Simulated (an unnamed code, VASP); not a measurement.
# Two plane-wave programs on GaSb2

```xyz
6
Lattice="4.2802 0.0000 0.0000 0.0000 4.2802 0.0000 0.0000 0.0000 8.6993" Properties=species:S:1:pos:R:3 pbc="T T T"
Ga    2.1401    0.0000    3.1052
Ga    0.0000    2.1401    5.5940
Sb    0.0000    0.0000    0.0000
Sb    2.1401    2.1401    0.0000
Sb    2.1401    0.0000    6.0528
Sb    0.0000    2.1401    2.6465
```

Alike in both runs: functional PBE; k mesh 4 × 4 × 2; occupations gaussian, width 0.1 eV; no spin polarisation.

The unnamed code relaxed the structure, and its values are those at the end. VASP's run is a single point on that final structure, the one shown.

|  | VASP | unnamed code |
| --- | --- | --- |
| version | VASP 6.6.1 | unnamed code |
| potentials or method | VASP PAW PBE potentials, release 64 (Ga_d, Sb) | scalar-relativistic, plane waves, PAW |
| plane-wave cutoff (eV) | 520 | 420 |
| valence electrons in the cell | 46 | 86 |

VASP gave:

| Item | Value |
| --- | --- |
| gap on the k mesh at the Fermi level (eV) | none |
| pressure (GPa) | 0.2 |
| rms of the force components (eV/Å) | 0.014 |

**Question.** What did the unnamed code give for the same quantities?

**Answer.** gap on the k mesh at the Fermi level (eV): none; pressure (GPa): 0.2; rms of the force components (eV/Å): 0.012.

A gap of «none» marks a metal or a gap that the smearing closes. The functional is the same, so the differences come from potentials, cutoffs and numerics. VASP's potentials hold 46 valence electrons a cell and the unnamed code's 86, so a difference there can come from the potentials and not from the codes.

The k mesh is coarse, so the values compare programs but aren't converged. Spin-orbit coupling is off throughout.

Run times:

|  | unnamed code | VASP |
| --- | --- | --- |
| wall time | 33 s | not given |
| run on | 1 thread | 1 core |
| processor | Intel Xeon 6975P-C (Granite Rapids) | Intel Xeon 8259CL |
| launch command | `dft run input.yaml --threads 1 --pin off --max-ram 2560MiB --backend cpu --events-out ev --progress --plain --runs-dir out` | `mpirun -np 1 vasp_std > vasp.out` |

Each time is that of a single run on a shared host, so it is rough. The unnamed code's time covers its whole relaxation, of 8 steps. The unnamed code was a development build.
